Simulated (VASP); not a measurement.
Wanted: the native input for a VASP 6.6.1 run.

```yaml
Task: single point
Functional: PBE
Dispersion: D3(BJ)
Potentials_or_basis: VASP PAW PBE potentials, release 64 (C, H)
Cutoff: 520 eV
k_mesh: 2 × 2 × 1
Occupations: fermi-dirac, width 0.05 eV
Spin: no spin polarisation
Dipole_correction: no
Further_INCAR_settings: LREAL = Auto; ALGO = Normal; EDIFF = 1e-06; NBANDS = 57
```

The structure of H4C19 lies in POSCAR:

```
H4C19
1.0
    7.3980000000      0.0000000000      0.0000000000
   -3.6990000000      6.4068560000      0.0000000000
    0.0000000000      0.0000000000     12.0000000000
C H
19 4
Direct
   -0.0015607745     -0.0012705833      0.0611168663
    0.2203722889      0.1097034448      0.0608699881
   -0.0022498009      0.3323309424      0.0609174120
    0.2210408762      0.4439744160      0.0610059382
   -0.0013232382      0.6663086993      0.0608678555
    0.2201321593      0.7770699390      0.0609553871
    0.3311031132     -0.0010200172      0.0606448603
    0.5544120544      0.1106741108      0.0601468423
    0.3320269831      0.3330013003      0.0607006091
    0.5534526631      0.4436985995      0.0602161927
    0.3317802501      0.6653879740      0.0609702370
    0.5536894371      0.7763620362      0.0609447127
    0.6653162192     -0.0003501724      0.0607500109
    0.8867800925      0.1104039723      0.0610036941
    0.6650894824      0.3320513112      0.0598346987
    0.8870163356      0.4430270339      0.0604642094
    0.6643826005      0.6656412420      0.0607588177
    0.8877192141      0.7773086575      0.0609575005
    0.6048609105      0.2971153659      0.3441455527
    0.6537419035      0.4563685038      0.3168542146
    0.4539294335      0.1886762751      0.3063682538
    0.7212793459      0.2556513534      0.3177649447
    0.5904808505      0.2877722956      0.4350739015
```

These files were run (other wordings do the same):

INCAR

```
PREC = Accurate ; ENCUT = 520
EDIFF = 1E-6 ; ISMEAR = -1
SIGMA = 0.05 ; LREAL = Auto
LASPH = True ; NELM = 80
ALGO = Normal ; ISIF = 2
LWAVE = False ; LCHARG = True
GGA = PE ; IVDW = 12
LELF = True ; LVHAR = True
NBANDS = 57
```

KPOINTS

```
regular mesh
0
Gamma
  2 2 1
```

Potentials or basis: VASP PAW PBE potentials, release 64 (C, H).

Launch:

```console
$ cat potpaw_PBE.64/C/POTCAR potpaw_PBE.64/H/POTCAR > POTCAR
$ mpirun -np 1 vasp_std > vasp.out
```

It gave:

| Quantity | Value |
| --- | --- |
| Largest force | 0.020 eV/Å |
| Band gap on the k mesh | 0.09 eV |
| Dispersion energy per atom | -0.078 eV |

Caveat: the k points lie up to 0.49 Å⁻¹ apart; there is no dipole correction, which matters where the two faces differ.

It took 9.4 min on 1 thread of Intel Xeon 8259CL, with other jobs on the host, peak memory 0.59 GiB.
